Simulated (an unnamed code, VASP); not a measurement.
**Two plane-wave programs on Au**

Contents of INCAR:

```
PREC = Accurate
ENCUT = 520
EDIFF = 1E-6
ISMEAR = 0
SIGMA = 0.15
LREAL = F
LASPH = T
NELM = 80
ALGO = Fast
ISIF = 2
LWAVE = F
LCHARG = T
GGA = PS
LELF = T
LVHAR = T
NBANDS = 18
```

KPOINTS

```
regular mesh
0
Gamma
  16 16 12
```

Contents of POSCAR:

```
Au
1.0
    0.0000000000     -2.0455000000     -2.0455000000
    0.0000000000      2.0455000000     -2.0455000000
    4.0910000000      0.0000000000      0.0000000000
Au
2
Direct
    0.4395044308      0.5000000000      0.5000000000
    0.0604955692      0.0000000000      0.0000000000
```

Input for the unnamed code:

```yaml
crystal:
  lattice:
    - [0.0, -2.0455, -2.0455]
    - [0.0, 2.0455, -2.0455]
    - [4.091, 0.0, 0.0]
  atoms:
    - { symbol: Au, position: [0.4395044308, 0.5, 0.5] }
    - { symbol: Au, position: [0.0604955692, 0.0, 0.0] }
basis:
  ecutwfc: 420
kpoints:
  mp_grid: { grid: [16, 16, 12] }
hamiltonian:
  xc: pbesol
scf:
  occupations: { method: gaussian, width: 0.15 }
output:
  forces: true
  stress: true
  eigenvalues: true
```

Change from the starting cell: mode 4 (85.4 1/cm) frozen in, largest displacement +0.175 Å.

Alike in both runs: task single point; functional PBEsol; k mesh 16 × 16 × 12; occupations gaussian, width 0.15 eV; no spin polarisation.

|  | VASP | unnamed code |
| --- | --- | --- |
| version | VASP 6.6.1 | unnamed code |
| potentials or method | VASP PAW PBE potentials, release 64 (Au) | scalar-relativistic, plane waves, PAW |
| plane-wave cutoff (eV) | 520 | 420 |
| valence electrons in the cell | 22 | 38 |

The unnamed code gave:

- gap on the k mesh at the Fermi level (eV): none
- pressure (GPa): 3.2
- traceless stress, the component that is largest in VASP (GPa): 4.22
- rms of the force components (eV/Å): 0.478

Which values does VASP return?

gap on the k mesh at the Fermi level (eV): none; pressure (GPa): 2.9; traceless stress, the component that is largest in VASP (GPa): 4.19; rms of the force components (eV/Å): 0.476.

VASP's potentials were made for PBE, not for PBEsol. Atom by atom the forces differ by 0.002 eV/Å (rms over components). A gap of «none» marks a metal or a gap that the smearing closes. With one functional, cell and mesh, what is left measures potentials, basis and numerics. VASP's potentials hold 22 valence electrons a cell and the unnamed code's 38, so a difference there can come from the potentials and not from the codes.

Neither program's run includes spin-orbit coupling.

Cost of the runs:

|  | unnamed code | VASP |
| --- | --- | --- |
| wall time | 3 s | not given |
| run on | 2 threads | 1 core |
| processor | AMD EPYC 9R45 (Zen 5) | Intel Xeon 6975P-C (Granite Rapids) |
| launch command | `dft run input.yaml --threads 2 --pin off --max-ram 5120MiB --backend cpu --events-out ev --progress --plain --runs-dir out` | `mpirun -np 1 vasp_std > vasp.out` |

Each run was timed once on a host shared with other jobs, which can slow it. A run may also have computed things that aren't shown. The unnamed code was a development build. These times show the scale of the cost.
